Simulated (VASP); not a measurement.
Write the native input for VASP 6.6.1 that does the following.

| Quantity | Value |
| --- | --- |
| Task | relaxation of cell and atoms |
| Functional | PBE |
| Dispersion | D3(BJ) |
| Potentials or basis | VASP PAW PBE potentials, release 64 (Li_sv, Nb_sv, O) |
| Cutoff | 600 eV |
| k mesh | 6 × 6 × 6 |
| Occupations | gaussian, width 0.1 eV |
| Spin | no spin polarisation |
| Dipole correction | no |
| Further INCAR settings | ALGO = Normal; EDIFF = 1e-06; IBRION = 2; EDIFFG = -0.05; NSW = 90; ISIF = 3 |

The structure of LiNbO3 lies in POSCAR:

```
LiNbO3
1.0
    2.6060000000      1.5045748015      4.7853333333
   -2.6060000000      1.5045748015      4.7853333333
    0.0000000000     -3.0091496030      4.7853333333
Li Nb O
2 2 6
Direct
    0.3790000000      0.3790000000      0.3790000000
    0.6210000000      0.6210000000      0.6210000000
    0.1457000000      0.1457000000      0.1457000000
    0.8543000000      0.8543000000      0.8543000000
    0.5460000000      0.9430000000      0.2250000000
    0.2250000000      0.5460000000      0.9430000000
    0.9430000000      0.2250000000      0.5460000000
    0.4540000000      0.0570000000      0.7750000000
    0.7750000000      0.4540000000      0.0570000000
    0.0570000000      0.7750000000      0.4540000000
```

The input as run:

INCAR

```
PREC = Accurate
ENCUT = 600
EDIFF = 1E-6
ISMEAR = 0
SIGMA = 0.1
LREAL = False
LASPH = True
NELM = 60
ALGO = Normal
ISIF = 3
LWAVE = False
LCHARG = False
GGA = PE
IVDW = 12
IBRION = 2
NSW = 90
EDIFFG = -0.05
```

KPOINTS

```
Automatic mesh
0
Gamma
  6 6 6
```

Potentials or basis: VASP PAW PBE potentials, release 64 (Li_sv, Nb_sv, O).

Command:

```bash
$ cat potpaw_PBE.64/Li_sv/POTCAR potpaw_PBE.64/Nb_sv/POTCAR potpaw_PBE.64/O/POTCAR > POTCAR
$ mpirun -np 1 vasp_std > vasp.out
```

Results of the run:

```json
{"Relaxed volume": "10.97 Å³/atom", "Relaxed cell": "a = 5.574 Å, b = 5.574 Å, c = 5.574 Å, α = 55.49°, β = 55.49°, γ = 55.49°", "Space group after relaxing (to 0.1 Å)": "R-3 (No. 148)", "Energy gained by relaxing": "43.9 meV/atom", "Ionic steps": "19", "Pressure after relaxing": "0.3 GPa", "Largest force after relaxing": "0.048 eV/Å", "Band gap on the k mesh": "3.96 eV", "Dispersion energy per atom": "-0.221 eV"}
```

Caveat: the cutoff is under 1.25 times the usual one of these potentials, so pressure, stress and relaxed cells hold a basis-set (Pulay) error; the relaxation stopped at a loose force limit of 0.05 eV/Å, so its end isn't a converged minimum.

Run time: 33 min on 1 thread of Intel(R) Xeon(R) 6975P-C (Granite Rapids), with other jobs on the host, peak memory 0.47 GiB.
